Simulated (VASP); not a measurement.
# Zn6O (P6/mmm) in VASP: further runs

Runs on Zn6O. Level: PBE. Tasks: single point.

All numbers are computed with VASP 6.6.1; they aren't measurements. Logs are shortened: lines on timing, memory, paths and dates and some standing lists are left out, and cuts for length are marked.

### 1 The cell of the first run

Symmetry: P6/mmm, No. 191, hexagonal system. Conventional cell: a = 4.971 Å, b = 4.971 Å, c = 5.565 Å, α = 90.00°, β = 90.00°, γ = 120.00°. Zn (site symmetry 2mm) has 6 Zn at 2.49 to 2.80 Å and 2 O at 2.84 Å within 3.3 Å. Within 3.7 Å of O (site symmetry 6/mmm) lie 12 Zn at 2.84 Å.

The cell was generated, and may not be a known phase.

### 2 Single point, PBE

The input, INCAR:

```
SYSTEM = Zn6O
PREC = Accurate
ENCUT = 600
EDIFF = 1E-6
ISMEAR = 0
SIGMA = 0.2
LREAL = .FALSE.
LASPH = .TRUE.
NELM = 120
ALGO = Normal
ISIF = 2
LWAVE = .FALSE.
LCHARG = .FALSE.
GGA = PE
NBANDS = 48
GGA_COMPAT = .FALSE.
```

The input, KPOINTS:

```
Automatic mesh
0
G
  4 4 3
  0 0 0
```

The input, POSCAR:

```
Zn6O
1.0
    4.9712554302      0.0000000000      0.0000000000
   -2.4856277151      4.3052334913      0.0000000000
    0.0000000000      0.0000000000      5.5646200819
Zn O
6 1
Direct
    0.5000000000      0.0000000000      0.2481796598
    0.0000000000      0.5000000000      0.2481796598
    0.5000000000      0.5000000000      0.2481796598
    0.0000000000      0.5000000000      0.7518203402
    0.5000000000      0.0000000000      0.7518203402
    0.5000000000      0.5000000000      0.7518203402
    0.0000000000      0.0000000000      0.0000000000
```

Potentials or basis: VASP PAW PBE potentials, release 64 (Zn, O).

Launch:

```sh
> cat potpaw_PBE.64/Zn/POTCAR potpaw_PBE.64/O/POTCAR > POTCAR
> mpirun -np 1 vasp_std > vasp.out
```

OUTCAR:

```text
SYSTEM = Zn6O
   PREC = Accurate
   ENCUT = 600
   EDIFF = 1E-6
   ISMEAR = 0
   LREAL = .FALSE.
   LASPH = .TRUE.
   NELM = 120
   ISIF = 2
   GGA = PE

 ion  position               nearest neighbor table
   1  0.500  0.000  0.248-   2 2.49   3 2.49   3 2.49   2 2.49   5 2.76   5 2.80
   2  0.000  0.500  0.248-   3 2.49   3 2.49   1 2.49   1 2.49   4 2.76   4 2.80
   3  0.500  0.500  0.248-   2 2.49   2 2.49   1 2.49   1 2.49   6 2.76   6 2.80
   4  0.000  0.500  0.752-   6 2.49   6 2.49   5 2.49   5 2.49   2 2.76   2 2.80
   5  0.500  0.000  0.752-   4 2.49   6 2.49   6 2.49   4 2.49   1 2.76   1 2.80
   6  0.500  0.500  0.752-   4 2.49   4 2.49   5 2.49   5 2.49   3 2.76   3 2.80
   7  0.000  0.000  0.000-

  LATTYP: Found a hexagonal cell.
 ALAT       =     4.9712554302
 C/A-ratio  =     1.1193591156

  Lattice vectors:

 A1 = (   4.9712554302,   0.0000000000,   0.0000000000)
 A2 = (  -2.4856277151,   4.3052334913,   0.0000000000)
 A3 = (   0.0000000000,   0.0000000000,   5.5646200819)

Analysis of symmetry for initial positions (statically):
=====================================================================
 Subroutine PRICEL returns:
 Original cell was already a primitive cell.

 Routine SETGRP: Setting up the symmetry group for a
 hexagonal supercell.

 Subroutine GETGRP returns: Found 24 space group operations
 (whereof 24 operations were pure point group operations)
 out of a pool of 24 trial point group operations.

The static configuration has the point symmetry D_6h.

Analysis of symmetry for dynamics (positions and initial velocities):
=====================================================================
 Subroutine PRICEL returns:
 Original cell was already a primitive cell.

 Routine SETGRP: Setting up the symmetry group for a
 hexagonal supercell.

 Subroutine GETGRP returns: Found 24 space group operations
 (whereof 24 operations were pure point group operations)
 out of a pool of 24 trial point group operations.

The dynamic configuration has the point symmetry D_6h.

 Subroutine INISYM returns: Found 24 space group operations
 (whereof 24 operations are pure point group operations),
 and found     1 'primitive' translations

----------------------------------------------------------------------------------------

                                     Primitive cell

  volume of cell :     119.0963

  direct lattice vectors                    reciprocal lattice vectors
     4.971255430  0.000000000  0.000000000     0.201156431  0.116137720  0.000000000
    -2.485627715  4.305233491  0.000000000     0.000000000  0.232275439  0.000000000
     0.000000000  0.000000000  5.564620082     0.000000000  0.000000000  0.179706788

  length of vectors
     4.971255430  4.971255430  5.564620082     0.232275439  0.232275439  0.179706788

  position of ions in fractional coordinates (direct lattice)
     0.500000000  0.000000000  0.248179660
     0.000000000  0.500000000  0.248179660
     0.500000000  0.500000000  0.248179660
     0.000000000  0.500000000  0.751820340
     0.500000000  0.000000000  0.751820340
     0.500000000  0.500000000  0.751820340
     0.000000000  0.000000000  0.000000000

  ion indices of the primitive-cell ions
   primitive index   ion index
                 1           1
                 2           2
                 3           3
                 4           4
                 5           5
                 6           6
                 7           7

----------------------------------------------------------------------------------------

 KPOINTS: Automatic mesh

Automatic generation of k-mesh.
 Grid dimensions read from file:
 generate k-points for:    4    4    3

 Generating k-lattice:

  Cartesian coordinates                     Fractional coordinates (reciprocal lattice)
     0.050289108  0.029034430  0.000000000     0.250000000  0.000000000  0.000000000
     0.000000000  0.058068860  0.000000000     0.000000000  0.250000000  0.000000000
     0.000000000  0.000000000  0.059902263     0.000000000  0.000000000  0.333333333

  Length of vectors
     0.058068860  0.058068860  0.059902263

  Shift w.r.t. Gamma in fractional coordinates (k-lattice)
     0.000000000  0.000000000  0.000000000

 Subroutine IBZKPT returns following result:
 ===========================================

 Found      8 irreducible k-points:

 Following reciprocal coordinates:
            Coordinates               Weight
  0.000000  0.000000  0.000000      1.000000
  0.250000  0.000000  0.000000      6.000000
  0.500000  0.000000  0.000000      3.000000
  0.250000  0.250000  0.000000      6.000000
  0.000000  0.000000  0.333333      2.000000
  0.250000  0.000000  0.333333     12.000000
  0.500000  0.000000  0.333333      6.000000
  0.250000  0.250000  0.333333     12.000000
   k-points           NKPTS =      8   k-points in BZ     NKDIM =      8   number of bands    NBANDS=     48
   number of dos      NEDOS =    301   number of ions     NIONS =      7
   total plane-waves  NPLWV =  76800
   dimension x,y,z NGX =    40 NGY =   40 NGZ =   48
   dimension x,y,z NGXF=    80 NGYF=   80 NGZF=   96
   ions per type =               6   1
   NGX,Y,Z   is equivalent  to a cutoff of  13.38, 13.38, 14.34 a.u.
   NGXF,Y,Z  is equivalent  to a cutoff of  26.75, 26.75, 28.68 a.u.
 SYSTEM =  Zn6O
   PREC   = accura    normal or accurate (medium, high low for compatibility)
   ISTART =      0    job   : 0-new  1-cont  2-samecut
   ICHARG =      2    charge: 1-file 2-atom 10-const
   ISPIN  =      1    spin polarized calculation?
   LNONCOLLINEAR =      F non collinear calculations
   LSORBIT =      F    spin-orbit coupling
   LASPH  =      T    aspherical Exc in radial PAW
   ENCUT  =  600.0 eV  44.10 Ry    6.64 a.u.   9.93  9.93 11.11*2*pi/ulx,y,z
   NELM   =    120;   NELMIN=  2; NELMDL= -5     # of ELM steps
   EDIFF  = 0.1E-05   stopping-criterion for ELM
   LREAL  =      F    real-space projection
   EDIFFG = 0.1E-04   stopping-criterion for IOM
   NSW    =      0    number of steps for IOM
   IBRION =     -1    ionic relax: 0-MD 1-quasi-New 2-CG
   NFREE  =      0    steps in history (QN), initial steepest desc. (CG)
   ISIF   =      2    stress and relaxation
   ISYM   =      2    0-nonsym 1-usesym 2-fastsym
   POTIM  = 0.5000    time-step for ionic-motion
   TEBEG  =    0.0;   TEEND  =   0.0 temperature during run
   PSTRESS=    0.0 pullay stress
   NELECT =      78.0000    total number of electrons
   NUPDOWN=      -1.0000    fix difference up-down
   EMIN   =  10.00;   EMAX   =-10.00  energy-range for DOS
   EFERMI =   0.00;   METHOD = LEGACY
   ISMEAR =     0;   SIGMA  =   0.20  broadening in eV -4-tet -1-fermi 0-gaus
   EFERMI_NEDOS =   21; number of points for ismear=-14 and -15
   IALGO  =     38    algorithm
   IMIX   =      4    mixing-type and parameters
     AMIX     =   0.40;   BMIX     =  1.00
     AMIX_MAG =   1.60;   BMIX_MAG =  1.00
  volume/ion in A,a.u.               =      17.01       114.81
  Fermi-wavevector in a.u.,A,eV,Ry     =   1.421697  2.686617 27.500385  2.021221
  Thomas-Fermi vector in A             =   2.542479
   LORBIT       =      0    0 simple, 1 ext, 2 COOP (PROOUT), +10 PAW based schemes
   GGA     = PE    functional components
   LHFCALC =     F    Hartree Fock is set to
   AEXX    =    0.0000 exact exchange contribution
   IVDW    =     0    specifies the selected vdW correction
   LEPSILON=     F    determine dielectric tensor
   LRPA    =     F    only Hartree local field effects (RPA)
 non-spin polarized calculation
 Gauss-broadening in eV      SIGMA  =   0.20
  energy-cutoff  :      600.00
  volume of cell :      119.10
 maximum number of plane-waves:      3996
 NGX is ok and might be reduce to    40

 number of electron      77.9999954 magnetization

 Free energy of the ion-electron system (eV)
  ---------------------------------------------------
  ext. energy  EPLUGINS =         0.00000000
  ---------------------------------------------------
  free energy    TOTEN  =       -10.08684980 eV

  energy without entropy =      -10.01732867  energy(sigma->0) =      -10.05208924

 E-fermi :   1.6722     XC(G=0): -10.4245

 val. band max:        1.6524006688   @ k =   0.5000   0.0000   0.0000
 cond. band min:       1.7570337892   @ k =   0.2500   0.0000   0.0000
 fundamental gap:      0.1046331204
 Fermi energy:         1.6722232849

 k-point     1 :       0.0000    0.0000    0.0000
  band No.  band energies     occupation
      1     -14.9273      2.00000
      2      -7.5182      2.00000
      3      -6.9587      2.00000
      4      -6.5479      2.00000
      5      -6.4052      2.00000
      6      -6.4052      2.00000
[... 40 lines left out ...]
     47       5.4744      0.00000
     48       6.7680      0.00000

 k-point     2 :       0.2500    0.0000    0.0000
  band No.  band energies     occupation
      1     -14.9097      2.00000
      2      -7.2136      2.00000
      3      -6.7354      2.00000
      4      -6.4489      2.00000
      5      -6.3651      2.00000
      6      -6.3030      2.00000
[... 40 lines left out ...]
     47       5.8373      0.00000
     48       8.7050      0.00000

 k-point     3 :       0.5000    0.0000    0.0000
  band No.  band energies     occupation
      1     -14.8921      2.00000
      2      -6.8092      2.00000
      3      -6.4958      2.00000
      4      -6.3033      2.00000
      5      -6.2267      2.00000
      6      -6.1720      2.00000
[... 244 lines left out ...]
     47       8.5496      0.00000
     48       9.0963      0.00000

 k-point     8 :       0.2500    0.2500    0.3333
  band No.  band energies     occupation
      1     -14.8907      2.00000
      2      -6.5941      2.00000
      3      -6.4531      2.00000
      4      -6.2685      2.00000
      5      -6.2256      2.00000
      6      -6.1769      2.00000
[... 40 lines left out ...]
     47       8.1960      0.00000
     48       8.6758      0.00000

------------------------ aborting loop because EDIFF is reached ----------------------------------------

  FORCE on cell =-STRESS in cart. coord.  units (eV):
  Direction    XX          YY          ZZ          XY          YZ          ZX
  --------------------------------------------------------------------------------------
  -------------------------------------------------------------------------------------
  Total        0.3847912      0.3847912     -0.0012542      0.0000000     -0.0000000     -0.0000000
  in kB        5.1765145      5.1765145     -0.0168730      0.0000000     -0.0000000     -0.0000000
  external PRESSURE =       3.4453853 kB  Pullay stress =       0.0000000 kB

 VOLUME and BASIS-vectors are now :
 -----------------------------------------------------------------------------
  energy-cutoff  :      600.00
  volume of cell :      119.10
      direct lattice vectors                 reciprocal lattice vectors
     4.971255430  0.000000000  0.000000000     0.201156431  0.116137720  0.000000000
    -2.485627715  4.305233491  0.000000000     0.000000000  0.232275439  0.000000000
     0.000000000  0.000000000  5.564620082     0.000000000  0.000000000  0.179706788

 POSITION                                       TOTAL-FORCE (eV/Angst)
 -----------------------------------------------------------------------------------
      2.48563      0.00000      1.38103         0.000000     -0.000000      0.027085
     -1.24281      2.15262      1.38103        -0.000000      0.000000      0.027085
      1.24281      2.15262      1.38103        -0.000000      0.000000      0.027085
     -1.24281      2.15262      4.18359         0.000000      0.000000     -0.027085
      2.48563      0.00000      4.18359        -0.000000     -0.000000     -0.027085
      1.24281      2.15262      4.18359        -0.000000     -0.000000     -0.027085
      0.00000      0.00000      0.00000         0.000000     -0.000000      0.000000
 -----------------------------------------------------------------------------------
    total drift:                               -0.000000      0.000000      0.000000

  FREE ENERGIE OF THE ION-ELECTRON SYSTEM (eV)
  ---------------------------------------------------
  free  energy   TOTEN  =       -10.0868498026 eV

  energy  without entropy=      -10.0173286688  energy(sigma->0) =      -10.05208924
```

Run time: 42 s. Hardware: 1 thread of Intel Xeon (Emerald Rapids), shared host; peak memory 0.26 GiB.

Results:

- Free energy: -10.0868 eV
- Pressure: 0.3 GPa
- Largest force: 0.027 eV/Å
- Band gap on the k mesh: zero (bands 39 and 40 overlap by 0.57 eV)

Forces in eV/Å, atoms in the order of the input:
```
Zn   0.000  0.000  0.027
Zn   0.000  0.000  0.027
Zn   0.000  0.000  0.027
Zn   0.000  0.000 -0.027
Zn   0.000  0.000 -0.027
Zn   0.000  0.000 -0.027
O    0.000  0.000  0.000
```

Levels at points of the mesh, in eV from the Fermi level:
```
           k point  band 37  band 38  band 39  band 40  band 41  band 42
(0.00, 0.00, 0.00)    -2.27    -0.84     0.14     0.14     0.92     2.25
(0.50, 0.00, 0.00)    -2.45    -0.77    -0.58    -0.02     0.28     0.68
```

Caveat: the k points lie up to 0.38 Å⁻¹ apart, too coarse for converged energies and pressures of a metal; semilocal functionals underestimate gaps, and a narrow one can read as zero.

### 3 Single point, PBE

This run uses another cell than the first one, of 16.96 Å³/atom.

The input, INCAR:

```
ALGO = Normal ; EDIFF = 1E-6
ENCUT = 600 ; GGA = PE
GGA_COMPAT = F ; ISIF = 2
ISMEAR = 0 ; LASPH = T
LCHARG = F ; LREAL = F
LWAVE = F ; NBANDS = 48
NELM = 120 ; PREC = Accurate
SIGMA = 0.2
```

The input, KPOINTS:

```
k-points
0
Gamma
  3 3 4
```

The input, POSCAR:

```
Zn6O
1.0
    5.0177287655     -0.0000000026      0.0000000000
   -2.5088643805      4.3454805815      0.0000000000
    0.0000000000      0.0000000000      5.4457633710
Zn O
6 1
Direct
    0.5000000000      0.0000000000      0.5000000000
    0.0000000000      0.5000000000      0.5000000000
    0.5000000000      0.5000000000      0.5000000000
    0.5000000000      0.0000000000      0.0000000000
    0.0000000000      0.5000000000      0.0000000000
    0.5000000000      0.5000000000      0.0000000000
    0.0000000000      0.0000000000      0.0000000000
```

Potentials or basis: VASP PAW PBE potentials, release 64 (Zn, O).

Launch:

```sh
> cat potpaw_PBE.64/Zn/POTCAR potpaw_PBE.64/O/POTCAR > POTCAR
> mpirun -np 1 vasp_std > vasp.out
```

OUTCAR:

```text
EDIFF = 1E-6
   ENCUT = 600
   GGA = PE
   ISIF = 2
   ISMEAR = 0
   LASPH = T
   LREAL = F
   NELM = 120
   PREC = Accurate

 ion  position               nearest neighbor table
   1  0.500  0.000  0.500-   2 2.51   2 2.51   3 2.51   3 2.51   4 2.72   4 2.72
   2  0.000  0.500  0.500-   1 2.51   1 2.51   3 2.51   3 2.51   5 2.72   5 2.72
   3  0.500  0.500  0.500-   1 2.51   1 2.51   2 2.51   2 2.51   6 2.72   6 2.72
   4  0.500  0.000  0.000-   5 2.51   5 2.51   6 2.51   6 2.51   1 2.72   1 2.72
   5  0.000  0.500  0.000-   4 2.51   4 2.51   6 2.51   6 2.51   2 2.72   2 2.72
   6  0.500  0.500  0.000-   4 2.51   4 2.51   5 2.51   5 2.51   3 2.72   3 2.72
   7  0.000  0.000  0.000-

  LATTYP: Found a hexagonal cell.
 ALAT       =     5.0177287655
 C/A-ratio  =     1.0853044526

  Lattice vectors:

 A1 = (   5.0177287655,  -0.0000000026,   0.0000000000)
 A2 = (  -2.5088643805,   4.3454805815,   0.0000000000)
 A3 = (   0.0000000000,   0.0000000000,   5.4457633710)

Analysis of symmetry for initial positions (statically):
[... 171 lines left out ...]
 fundamental gap:      0.2444623538
 Fermi energy:         1.3286180299

 k-point     1 :       0.0000    0.0000    0.0000
  band No.  band energies     occupation
      1     -15.0449      2.00000
      2      -7.5674      2.00000
      3      -6.9015      2.00000
      4      -6.6005      2.00000
      5      -6.4659      2.00000
      6      -6.4659      2.00000
[... 448 lines left out ...]
     47       7.2545      0.00000
     48       8.1531      0.00000

------------------------ aborting loop because EDIFF is reached ----------------------------------------

  FORCE on cell =-STRESS in cart. coord.  units (eV):
  Direction    XX          YY          ZZ          XY          YZ          ZX
  --------------------------------------------------------------------------------------
  -------------------------------------------------------------------------------------
  Total        0.0168779      0.0168779      0.3048280     -0.0000000      0.0000000      0.0000000
  in kB        0.2277324      0.2277324      4.1130283     -0.0000000      0.0000000      0.0000000
  external PRESSURE =       1.5228310 kB  Pullay stress =       0.0000000 kB

 VOLUME and BASIS-vectors are now :
 -----------------------------------------------------------------------------
  energy-cutoff  :      600.00
  volume of cell :      118.74
      direct lattice vectors                 reciprocal lattice vectors
     5.017728766 -0.000000003  0.000000000     0.199293355  0.115062072  0.000000000
    -2.508864380  4.345480582  0.000000000     0.000000000  0.230124144  0.000000000
     0.000000000  0.000000000  5.445763371     0.000000000  0.000000000  0.183628985

 POSITION                                       TOTAL-FORCE (eV/Angst)
 -----------------------------------------------------------------------------------
      2.50886     -0.00000      2.72288         0.000000      0.000000      0.000000
     -1.25443      2.17274      2.72288         0.000000      0.000000      0.000000
      1.25443      2.17274      2.72288         0.000000      0.000000      0.000000
      2.50886     -0.00000      0.00000        -0.000000      0.000000      0.000000
     -1.25443      2.17274      0.00000         0.000000      0.000000      0.000000
      1.25443      2.17274      0.00000        -0.000000      0.000000      0.000000
      0.00000      0.00000      0.00000         0.000000      0.000000      0.000000
 -----------------------------------------------------------------------------------
    total drift:                               -0.000000      0.000000     -0.000000

  FREE ENERGIE OF THE ION-ELECTRON SYSTEM (eV)
  ---------------------------------------------------
  free  energy   TOTEN  =       -10.2202700410 eV

  energy  without entropy=      -10.1574721757  energy(sigma->0) =      -10.18887111
```

OSZICAR:

```text
N       E                     dE             d eps       ncg     rms          rms(c)
DAV:   1     0.609704083363E+03    0.60970E+03   -0.40358E+04   864   0.262E+03
DAV:   2     0.550954797924E+02   -0.55461E+03   -0.53404E+03   864   0.521E+02
DAV:   3    -0.112602732729E+02   -0.66356E+02   -0.63285E+02   992   0.160E+02
DAV:   4    -0.140231609123E+02   -0.27629E+01   -0.27565E+01   912   0.316E+01
DAV:   5    -0.140394931262E+02   -0.16332E-01   -0.16332E-01   936   0.209E+00    0.115E+01
DAV:   6    -0.120150093617E+02    0.20245E+01   -0.20059E+01  1208   0.541E+01    0.153E+01
DAV:   7    -0.106067970935E+02    0.14082E+01   -0.16028E+01  1056   0.192E+01    0.475E+00
DAV:   8    -0.103177622077E+02    0.28903E+00   -0.10571E+00   944   0.934E+00    0.264E+00
DAV:   9    -0.102778190059E+02    0.39943E-01   -0.89846E-01  1024   0.529E+00    0.225E+00
DAV:  10    -0.102194934218E+02    0.58326E-01   -0.25518E-01  1016   0.313E+00    0.429E-01
DAV:  11    -0.102205511715E+02   -0.10577E-02   -0.17853E-02   936   0.186E+00    0.214E-01
DAV:  12    -0.102201603061E+02    0.39087E-03   -0.36364E-03  1000   0.934E-01    0.626E-02
DAV:  13    -0.102202710546E+02   -0.11075E-03   -0.52964E-04  1008   0.541E-01    0.594E-02
DAV:  14    -0.102202666661E+02    0.43885E-05   -0.37343E-04   984   0.444E-01    0.102E-02
DAV:  15    -0.102202725619E+02   -0.58958E-05   -0.48466E-05   920   0.491E-02    0.138E-02
DAV:  16    -0.102202701800E+02    0.23819E-05   -0.79992E-06   768   0.178E-02    0.303E-03
DAV:  17    -0.102202700410E+02    0.13897E-06   -0.13919E-06   608   0.156E-02
   1 F= -.10220270E+02 E0= -.10188871E+02  d E =-.627979E-01
```

stdout:

```text
POSCAR found type information on POSCAR ZnO
 POSCAR found :  2 types and       7 ions
 scaLAPACK will be used
 LDA part: xc-table for (Slater+PW92), standard interpolation
 POSCAR, INCAR and KPOINTS ok, starting setup
 FFT: planning ... GRIDC
 FFT: planning ... GRID_SOFT
 FFT: planning ... GRID
 WAVECAR not read
 entering main loop
```

Wall time 96 s (1 thread of Intel Xeon 8481C, shared host); peak memory 0.27 GiB.

Results:

* Free energy: -10.2203 eV
* Pressure: 0.2 GPa
* Band gap on the k mesh: zero (bands 39 and 40 overlap by 1.52 eV)

Caveat: the k points lie up to 0.48 Å⁻¹ apart, too coarse for converged energies and pressures of a metal.

The gap in the log of VASP goes by the Fermi energy; the results here count the filled bands.